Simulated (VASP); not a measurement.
A run of VASP 6.6.1:

INCAR

```
SYSTEM = MgSe
ALGO = Normal ; EDIFF = 1E-6
ENCUT = 600 ; GGA = PS
GGA_COMPAT = .FALSE. ; ISIF = 2
ISMEAR = 0 ; LASPH = .TRUE.
LCHARG = .TRUE. ; LELF = .TRUE.
LREAL = .FALSE. ; LVHAR = .TRUE.
LWAVE = .FALSE. ; NBANDS = 16
NELM = 120 ; PREC = Accurate
SIGMA = 0.02
```

Contents of KPOINTS:

```
k-points
0
G
  8 6 6
  0 0 0
```

Contents of POSCAR:

```
MgSe
1.0
    4.1000012079      0.0000000000      0.0000000000
    0.0000000000      5.7982773853      0.0000000000
    0.0000000000      0.0000000000      4.3005873090
Mg Se
2 2
Direct
    0.0000000000     -0.0051101994     -0.0000050500
    0.5000000000      0.4948898006      0.4999949500
    0.5000000000      0.2551101994     -0.0000050500
    0.0000000000      0.7551101994      0.4999949500
```

Potentials or basis: VASP PAW PBE potentials, release 64 (Mg, Se).

Launch:

```bash
$ cat potpaw_PBE.64/Mg/POTCAR potpaw_PBE.64/Se/POTCAR > POTCAR
$ mpirun -np 1 vasp_std > vasp.out
```

Hardware: 1 thread of Intel(R) Xeon(R) 6975P-C (Granite Rapids) (shared host).

Q: Estimate the wall time of this run.

A: Run time: 110 s on 1 thread of Intel(R) Xeon(R) 6975P-C (Granite Rapids), on a shared host, peak memory 0.34 GiB. Counts: scf iterations 12, k points 80.
